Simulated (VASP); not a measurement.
## Fe: single point with PBE

Fe:

```xyz
1
Lattice="-1.3785 1.3785 1.3785 1.3785 -1.3785 1.3785 1.3785 1.3785 -1.3785" Properties=species:S:1:pos:R:3 pbc="T T T"
Fe    0.0000    0.0000    0.0000
```

```yaml
Program: VASP 6.6.1
Task: single point
Functional: PBE
Potentials_or_basis: VASP PAW PBE potentials, release 64 (Fe)
Cutoff: 520 eV
k_mesh: 22 × 22 × 22
Occupations: gaussian, width 0.05 eV
Spin: no spin polarisation
```

The pressure is -0.3 GPa and the band gap on the k mesh is zero (band 4 reaches 7.78 eV, above the bottom of band 5 at 5.67 eV).

Levels at points of the mesh, in eV from the Fermi level:
| k point | band 2 | band 3 | band 4 | band 5 | band 6 | band 7 |
| --- | --- | --- | --- | --- | --- | --- |
| (0.00, 0.00, 0.00) | -1.80 | -1.80 | -1.80 | -0.06 | -0.06 | 25.67 |
| (0.50, 0.00, 0.00) | -3.10 | -0.08 | 0.19 | 0.49 | 1.35 | 8.57 |
| (0.50, 0.50, 0.50) | -4.67 | 1.03 | 1.03 | 1.03 | 10.59 | 10.59 |

It took 23 s on 1 thread of AMD EPYC 7R13 Processor (Zen 3) (shared host), peak memory 0.12 GiB.

Caveat: the run has no spin polarisation. Spin polarisation is off, so any magnetic state and its effect on volume and gap are missing.
